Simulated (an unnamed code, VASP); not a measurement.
CdF2 in VASP and in the unnamed code

Contents of INCAR:

```
PREC = Accurate ; ENCUT = 520
EDIFF = 1E-7 ; ISMEAR = -1
SIGMA = 0.05 ; LREAL = False
LASPH = True ; NELM = 150
ALGO = Normal ; ISIF = 2
LWAVE = False ; LCHARG = False
LNONCOLLINEAR = True ; MAGMOM = 0 0 0 0 0 0 0 0 0
LORBIT = 11 ; LSORBIT = True
GGA_COMPAT = False ; LORBMOM = True
GGA = PE ; NBANDS = 39
```

KPOINTS

```
Automatic mesh
0
Gamma
  7 7 7
```

File POSCAR:

```
CdF2
1.0
    0.0000000000      2.6940000000      2.6940000000
    2.6940000000      0.0000000000      2.6940000000
    2.6940000000      2.6940000000      0.0000000000
Cd F
1 2
Direct
    0.0000000000      0.0000000000      0.0000000000
    0.7500000000      0.7500000000      0.7500000000
    0.2500000000      0.2500000000      0.2500000000
```

File input.yaml:

```yaml
crystal:
  lattice:
    - [0.0, 2.694, 2.694]
    - [2.694, 0.0, 2.694]
    - [2.694, 2.694, 0.0]
  atoms:
    - { symbol: Cd, position: [0.0, 0.0, 0.0] }
    - { symbol: F, position: [0.75, 0.75, 0.75] }
    - { symbol: F, position: [0.25, 0.25, 0.25] }
hamiltonian:
  xc: pbe
  pseudopotentials: { kind: paw_fr }
magnetization:
  noncollinear: true
  spin_orbit: true
kpoints:
  mp_grid: { grid: [7, 7, 7] }
  band_path:
    path:
      - [[0.0, 0.0, 0.0], [0.5, 0.0, 0.5], [0.5, 0.25, 0.75], [0.375, 0.375, 0.75], [0.0, 0.0, 0.0], [0.5, 0.5, 0.5], [0.625, 0.25, 0.625], [0.5, 0.25, 0.75], [0.5, 0.5, 0.5], [0.375, 0.375, 0.75]]
      - [[0.625, 0.25, 0.625], [0.5, 0.0, 0.5]]
    npoints: 14
scf:
  occupations: { method: fermi_dirac, width: 0.05 }
  n_extra_bands: 7
output:
  forces: true
  stress: true
  eigenvalues: true
  fatbands: true
```

Alike in both runs: functional PBE; k mesh 7 × 7 × 7; occupations fermi-dirac, width 0.05 eV; non-collinear spin, spin-orbit coupling.

|  | VASP | unnamed code |
| --- | --- | --- |
| version | VASP 6.6.1 | unnamed code |
| potentials or method | VASP PAW PBE potentials, release 64 (Cd, F) | unnamed-code PAW |
| plane-wave cutoff (eV) | 520 | 420 |
| valence electrons in the cell | 26 | 34 |
| task | single point | band structure |

The unnamed code gave:

```
pressure (GPa) : 5.4
```

What did VASP give for the same quantities?

Pressure (GPa): 6.2.

The functional is the same, so the differences come from potentials, cutoffs and numerics. VASP's potentials hold 26 valence electrons a cell and the unnamed code's 34, so a difference there can come from the potentials and not from the codes.

Noted on the unnamed code's run: the k mesh misses the band edges, so the gap on the mesh is wider than the one along the path.

Run times:

|  | VASP | unnamed code |
| --- | --- | --- |
| wall time | not given | 6.5 s |
| run on | 1 core | 2 threads |
| processor | Intel Xeon 8259CL | AMD EPYC 9R45 (Zen 5) |
| launch command | `mpirun -np 1 vasp_ncl > vasp.out` | `dft run input.yaml --threads 2 --pin off --max-ram 5632MiB --backend cpu --events-out ev --progress --plain --runs-dir out` |

Each time is that of a single run on a host shared with other jobs, which can slow it. A time includes anything else that the run computed. The unnamed code was a development build.
